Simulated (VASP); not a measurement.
A run of VASP 6.6.1:

INCAR

```
SYSTEM = Al3H5
PREC = Accurate
ENCUT = 500
EDIFF = 1E-6
ISMEAR = 0
SIGMA = 0.1
LREAL = .False.
LASPH = .True.
NELM = 120
ALGO = Normal
ISIF = 2
LWAVE = .False.
LCHARG = .True.
GGA = PE
LELF = .True.
LVHAR = .True.
NBANDS = 17
GGA_COMPAT = .False.
```

KPOINTS

```
regular mesh
0
Gamma
  4 4 4
  0 0 0
```

POSCAR

```
Al3H5
1.0
   -2.7453141500      2.7453141500      2.7453141500
    2.7453141500     -2.7453141500      2.7453141500
    2.7453141500      2.7453141500     -2.7453141500
Al H
3 5
Direct
    0.0000000000      0.5000000000      0.5000000000
    0.5000000000      0.5000000000      0.0000000000
    0.5000000000      0.0000000000      0.5000000000
    0.0000000000      0.0000000000      0.0000000000
    0.0000000000      0.0000000000      0.5000000000
    0.0000000000      0.5000000000      0.0000000000
    0.5000000000      0.0000000000      0.0000000000
    0.5000000000      0.5000000000      0.5000000000
```

Potentials or basis: VASP PAW PBE potentials, release 64 (Al, H).

Launch:

```sh
$ cat potpaw_PBE.64/Al/POTCAR potpaw_PBE.64/H/POTCAR > POTCAR
$ mpirun -np 1 vasp_std > vasp.out
```

Hardware: 1 thread of Intel Xeon 8481C (shared host).

Problem. Estimate the wall time of this run.

Solution. Run time: 15 s on 1 thread of Intel Xeon 8481C, with other jobs on the host, peak memory 0.19 GiB. Counts: scf iterations 14, k points 8.
